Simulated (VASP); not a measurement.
# BeZn3Se4 (Pmm2) in VASP: single point with PBE

Aim: the single point of BeZn3Se4 with PBE.

Everything below comes from runs of VASP 6.6.1. Logs are shortened: lines on timing, memory, paths and dates and some standing lists are left out, and cuts for length are marked.

**1. The cell of the first run**

It takes space group Pmm2 (No. 25, orthorhombic). Conventional cell: a = 3.682 Å, b = 3.688 Å, c = 13.153 Å, α = 90.00°, β = 90.00°, γ = 90.00°. Within 2.9 Å of Be (site symmetry mm2) lie 5 Se at 2.22 to 2.68 Å. Zn (site symmetry mm2) has 5 Se at 2.50 to 2.67 Å and 4 Zn at 3.24 Å within 3.3 Å. Within 3.2 Å of Zn (site symmetry mm2) lie 5 Se at 2.43 to 2.64 Å and 4 Be at 3.16 Å. Within 3.3 Å of Zn (site symmetry mm2) lie 5 Se at 2.51 to 2.67 Å and 4 Zn at 3.24 Å. Within 2.9 Å of Se (site symmetry mm2) lie 1 Be at 2.22 Å and 4 Zn at 2.64 Å. Se (site symmetry mm2) has 5 Zn at 2.50 to 2.67 Å within 3.3 Å. Se (site symmetry mm2) has 1 Zn at 2.43 Å and 4 Be at 2.68 Å within 3.2 Å. Within 3.3 Å of Se (site symmetry mm2) lie 5 Zn at 2.51 to 2.67 Å.

The cell was generated, and may not be a known phase.

**2. Single point, PBE**

INCAR reads:

```
SYSTEM = BeZn3Se4
ALGO = Normal
EDIFF = 1E-6
ENCUT = 600
GGA = PE
GGA_COMPAT = .FALSE.
ISIF = 2
ISMEAR = 0
LASPH = .TRUE.
LCHARG = .FALSE.
LREAL = .FALSE.
LWAVE = .FALSE.
NBANDS = 41
NELM = 120
PREC = Accurate
SIGMA = 0.15
```

KPOINTS reads:

```
k-points
0
G
  3 3 1
  0 0 0
```

POSCAR reads:

```
BeZn3Se4
1.0
    3.6877570227      0.0000000000      0.0000000000
    0.0000000000      3.6815223284      0.0000000000
    0.0000000000      0.0000000000     13.1527787351
Be Zn Se
1 3 4
Direct
    0.0000000000      0.0000000000      0.1859907919
    0.0000000000      0.5000000000      0.6767322591
    0.5000000000      0.5000000000      0.3222510152
    0.5000000000      0.0000000000      0.8233676308
    0.0000000000      0.0000000000      0.3547534874
    0.0000000000      0.5000000000      0.8665677325
    0.5000000000      0.5000000000      0.1375145916
    0.5000000000      0.0000000000      0.6328194214
```

Potentials or basis: VASP PAW PBE potentials, release 64 (Be, Zn, Se).

Command:

```console
$ cat potpaw_PBE.64/Be/POTCAR potpaw_PBE.64/Zn/POTCAR potpaw_PBE.64/Se/POTCAR > POTCAR
$ mpirun -np 1 vasp_std > vasp.out
```

OUTCAR:

```text
SYSTEM = BeZn3Se4
   EDIFF = 1E-6
   ENCUT = 600
   GGA = PE
   ISIF = 2
   ISMEAR = 0
   LASPH = .TRUE.
   LREAL = .FALSE.
   NELM = 120
   PREC = Accurate

 ion  position               nearest neighbor table
   1  0.000  0.000  0.186-   5 2.22
   2  0.000  0.500  0.677-   6 2.50   8 2.67   8 2.67   8 2.67   8 2.67
   3  0.500  0.500  0.322-   7 2.43   5 2.64   5 2.64   5 2.64   5 2.64
   4  0.500  0.000  0.823-   8 2.51   6 2.67   6 2.67   6 2.67   6 2.67
   5  0.000  0.000  0.355-   1 2.22   3 2.64   3 2.64   3 2.64   3 2.64
   6  0.000  0.500  0.867-   2 2.50   4 2.67   4 2.67   4 2.67   4 2.67
   7  0.500  0.500  0.138-   3 2.43
   8  0.500  0.000  0.633-   4 2.51   2 2.67   2 2.67   2 2.67   2 2.67

  LATTYP: Found a simple orthorhombic cell.
 ALAT       =     3.6815223284
 B/A-ratio  =     1.0016935098
 C/A-ratio  =     3.5726467374

  Lattice vectors:

 A1 = (   0.0000000000,  -3.6815223284,   0.0000000000)
 A2 = (   3.6877570227,   0.0000000000,   0.0000000000)
 A3 = (   0.0000000000,   0.0000000000,  13.1527787351)

Analysis of symmetry for initial positions (statically):
=====================================================================
 Subroutine PRICEL returns:
 Original cell was already a primitive cell.

 Routine SETGRP: Setting up the symmetry group for a
 simple orthorhombic supercell.

 Subroutine GETGRP returns: Found  4 space group operations
 (whereof  4 operations were pure point group operations)
 out of a pool of  8 trial point group operations.

The static configuration has the point symmetry C_2v.

Analysis of symmetry for dynamics (positions and initial velocities):
=====================================================================
 Subroutine PRICEL returns:
 Original cell was already a primitive cell.

 Routine SETGRP: Setting up the symmetry group for a
 simple orthorhombic supercell.

 Subroutine GETGRP returns: Found  4 space group operations
 (whereof  4 operations were pure point group operations)
 out of a pool of  8 trial point group operations.

The dynamic configuration has the point symmetry C_2v.

 Subroutine INISYM returns: Found  4 space group operations
 (whereof  4 operations are pure point group operations),
 and found     1 'primitive' translations

----------------------------------------------------------------------------------------

                                     Primitive cell

  volume of cell :     178.5695

  direct lattice vectors                    reciprocal lattice vectors
     3.687757023  0.000000000  0.000000000     0.271167540  0.000000000  0.000000000
     0.000000000  3.681522328  0.000000000     0.000000000  0.271626765  0.000000000
     0.000000000  0.000000000 13.152778735     0.000000000  0.000000000  0.076029562

  length of vectors
     3.687757023  3.681522328 13.152778735     0.271167540  0.271626765  0.076029562

  position of ions in fractional coordinates (direct lattice)
     0.000000000  0.000000000  0.185990792
     0.000000000  0.500000000  0.676732259
     0.500000000  0.500000000  0.322251015
     0.500000000  0.000000000  0.823367631
     0.000000000  0.000000000  0.354753487
     0.000000000  0.500000000  0.866567733
     0.500000000  0.500000000  0.137514592
     0.500000000  0.000000000  0.632819421

  ion indices of the primitive-cell ions
   primitive index   ion index
                 1           1
                 2           2
                 3           3
                 4           4
                 5           5
                 6           6
                 7           7
                 8           8

----------------------------------------------------------------------------------------

 KPOINTS: k-points

Automatic generation of k-mesh.
 Grid dimensions read from file:
 generate k-points for:    3    3    1

 Generating k-lattice:

  Cartesian coordinates                     Fractional coordinates (reciprocal lattice)
     0.090389180  0.000000000  0.000000000     0.333333333  0.000000000  0.000000000
     0.000000000  0.090542255  0.000000000     0.000000000  0.333333333  0.000000000
     0.000000000  0.000000000  0.076029562     0.000000000  0.000000000  1.000000000

  Length of vectors
     0.090389180  0.090542255  0.076029562

  Shift w.r.t. Gamma in fractional coordinates (k-lattice)
     0.000000000  0.000000000  0.000000000

 Subroutine IBZKPT returns following result:
 ===========================================

 Found      4 irreducible k-points:

 Following reciprocal coordinates:
            Coordinates               Weight
  0.000000  0.000000  0.000000      1.000000
  0.333333  0.000000  0.000000      2.000000
  0.000000  0.333333  0.000000      2.000000
  0.333333  0.333333  0.000000      4.000000
   k-points           NKPTS =      4   k-points in BZ     NKDIM =      4   number of bands    NBANDS=     41
   number of dos      NEDOS =    301   number of ions     NIONS =      8
   total plane-waves  NPLWV =  97200
   dimension x,y,z NGX =    30 NGY =   30 NGZ =  108
   dimension x,y,z NGXF=    60 NGYF=   60 NGZF=  216
   ions per type =               1   3   4
   NGX,Y,Z   is equivalent  to a cutoff of  13.52, 13.55, 13.65 a.u.
   NGXF,Y,Z  is equivalent  to a cutoff of  27.05, 27.09, 27.30 a.u.
 SYSTEM =  BeZn3Se4
   PREC   = accura    normal or accurate (medium, high low for compatibility)
   ISTART =      0    job   : 0-new  1-cont  2-samecut
   ICHARG =      2    charge: 1-file 2-atom 10-const
   ISPIN  =      1    spin polarized calculation?
   LNONCOLLINEAR =      F non collinear calculations
   LSORBIT =      F    spin-orbit coupling
   LASPH  =      T    aspherical Exc in radial PAW
   ENCUT  =  600.0 eV  44.10 Ry    6.64 a.u.   7.37  7.35 26.27*2*pi/ulx,y,z
   NELM   =    120;   NELMIN=  2; NELMDL= -5     # of ELM steps
   EDIFF  = 0.1E-05   stopping-criterion for ELM
   LREAL  =      F    real-space projection
   EDIFFG = 0.1E-04   stopping-criterion for IOM
   NSW    =      0    number of steps for IOM
   IBRION =     -1    ionic relax: 0-MD 1-quasi-New 2-CG
   NFREE  =      0    steps in history (QN), initial steepest desc. (CG)
   ISIF   =      2    stress and relaxation
   ISYM   =      2    0-nonsym 1-usesym 2-fastsym
   POTIM  = 0.5000    time-step for ionic-motion
   TEBEG  =    0.0;   TEEND  =   0.0 temperature during run
   PSTRESS=    0.0 pullay stress
   NELECT =      62.0000    total number of electrons
   NUPDOWN=      -1.0000    fix difference up-down
   EMIN   =  10.00;   EMAX   =-10.00  energy-range for DOS
   EFERMI =   0.00;   METHOD = LEGACY
   ISMEAR =     0;   SIGMA  =   0.15  broadening in eV -4-tet -1-fermi 0-gaus
   EFERMI_NEDOS =   21; number of points for ismear=-14 and -15
   IALGO  =     38    algorithm
   IMIX   =      4    mixing-type and parameters
     AMIX     =   0.40;   BMIX     =  1.00
     AMIX_MAG =   1.60;   BMIX_MAG =  1.00
  volume/ion in A,a.u.               =      22.32       150.63
  Fermi-wavevector in a.u.,A,eV,Ry     =   1.150632  2.174379 18.013476  1.323953
  Thomas-Fermi vector in A             =   2.287294
   LORBIT       =      0    0 simple, 1 ext, 2 COOP (PROOUT), +10 PAW based schemes
   GGA     = PE    functional components
   LHFCALC =     F    Hartree Fock is set to
   AEXX    =    0.0000 exact exchange contribution
   IVDW    =     0    specifies the selected vdW correction
   LEPSILON=     F    determine dielectric tensor
   LRPA    =     F    only Hartree local field effects (RPA)
 non-spin polarized calculation
 Gauss-broadening in eV      SIGMA  =   0.15
  energy-cutoff  :      600.00
  volume of cell :      178.57
 maximum number of plane-waves:      5997
 NGX is ok and might be reduce to    30

 number of electron      61.9999996 magnetization

 Free energy of the ion-electron system (eV)
  ---------------------------------------------------
  ext. energy  EPLUGINS =         0.00000000
  ---------------------------------------------------
  free energy    TOTEN  =       -22.63325364 eV

  energy without entropy =      -22.62783180  energy(sigma->0) =      -22.63054272

 E-fermi :   2.4126     XC(G=0):  -9.1502

 val. band max:        2.1844532374   @ k =   0.0000   0.3333   0.0000
 cond. band min:       2.5879300237   @ k =   0.0000   0.0000   0.0000
 fundamental gap:      0.4034767863
 Fermi energy:         2.4125561959

 k-point     1 :       0.0000    0.0000    0.0000
  band No.  band energies     occupation
      1     -11.5136      2.00000
      2     -11.3846      2.00000
      3     -10.6625      2.00000
      4     -10.3443      2.00000
      5      -4.8617      2.00000
      6      -4.8144      2.00000
[... 33 lines left out ...]
     40       8.9005      0.00000
     41       8.9225      0.00000

 k-point     2 :       0.3333    0.0000    0.0000
  band No.  band energies     occupation
      1     -10.8847      2.00000
      2     -10.7606      2.00000
      3     -10.3219      2.00000
      4     -10.1247      2.00000
      5      -5.0073      2.00000
      6      -4.9620      2.00000
[... 33 lines left out ...]
     40       8.0223      0.00000
     41       8.5376      0.00000

 k-point     3 :       0.0000    0.3333    0.0000
  band No.  band energies     occupation
      1     -10.8908      2.00000
      2     -10.7480      2.00000
      3     -10.3294      2.00000
      4     -10.1076      2.00000
      5      -5.0075      2.00000
      6      -4.9604      2.00000
[... 33 lines left out ...]
     40       8.1071      0.00000
     41       8.4998      0.00000

 k-point     4 :       0.3333    0.3333    0.0000
  band No.  band energies     occupation
      1     -10.4623      2.00000
      2     -10.3251      2.00000
      3     -10.0835      2.00000
      4      -9.8367      2.00000
      5      -4.9423      2.00000
      6      -4.8971      2.00000
[... 33 lines left out ...]
     40       7.7143      0.00000
     41       8.8988      0.00000

------------------------ aborting loop because EDIFF is reached ----------------------------------------

  FORCE on cell =-STRESS in cart. coord.  units (eV):
  Direction    XX          YY          ZZ          XY          YZ          ZX
  --------------------------------------------------------------------------------------
  -------------------------------------------------------------------------------------
  Total        0.1203121      0.1995790      0.7546363      0.0000000      0.0000000      0.0000000
  in kB        1.0794747      1.7906808      6.7708166      0.0000000      0.0000000      0.0000000
  external PRESSURE =       3.2136574 kB  Pullay stress =       0.0000000 kB

 VOLUME and BASIS-vectors are now :
 -----------------------------------------------------------------------------
  energy-cutoff  :      600.00
  volume of cell :      178.57
      direct lattice vectors                 reciprocal lattice vectors
     3.687757023  0.000000000  0.000000000     0.271167540  0.000000000  0.000000000
     0.000000000  3.681522328  0.000000000     0.000000000  0.271626765  0.000000000
     0.000000000  0.000000000 13.152778735     0.000000000  0.000000000  0.076029562

 POSITION                                       TOTAL-FORCE (eV/Angst)
 -----------------------------------------------------------------------------------
      0.00000      0.00000      2.44630         0.000000      0.000000     -0.020355
      0.00000      1.84076      8.90091         0.000000      0.000000     -0.009704
      1.84388      1.84076      4.23850         0.000000      0.000000      0.018268
      1.84388      0.00000     10.82957         0.000000      0.000000      0.008810
      0.00000      0.00000      4.66599         0.000000      0.000000     -0.006581
      0.00000      1.84076     11.39777         0.000000      0.000000      0.010366
      1.84388      1.84076      1.80870         0.000000      0.000000      0.010705
      1.84388      0.00000      8.32333         0.000000      0.000000     -0.011510
 -----------------------------------------------------------------------------------
    total drift:                                0.000000      0.000000     -0.000324

  FREE ENERGIE OF THE ION-ELECTRON SYSTEM (eV)
  ---------------------------------------------------
  free  energy   TOTEN  =       -22.6332536444 eV

  energy  without entropy=      -22.6278317974  energy(sigma->0) =      -22.63054272
```

It took 76 s on 1 thread of Intel Xeon (Emerald Rapids), shared host; peak memory 0.31 GiB.

Results:

| Item | Value |
| --- | --- |
| Free energy | -22.6333 eV |
| Pressure | 0.3 GPa |
| Largest force | 0.020 eV/Å |
| Band gap on the k mesh | 0.40 eV (least direct gap 1.00 eV) |

Forces on the atoms (eV/Å):
```
Be   0.000  0.000 -0.020
Zn   0.000  0.000 -0.010
Zn   0.000  0.000  0.018
Zn   0.000  0.000  0.009
Se   0.000  0.000 -0.007
Se   0.000  0.000  0.010
Se   0.000  0.000  0.011
Se   0.000  0.000 -0.012
```

Stress tensor (GPa, compression positive):
```
0.11 0.00 0.00
0.00 0.18 0.00
0.00 0.00 0.68
```

Caveat: the k points lie up to 0.57 Å⁻¹ apart; semilocal functionals underestimate gaps, and a narrow one can read as zero.
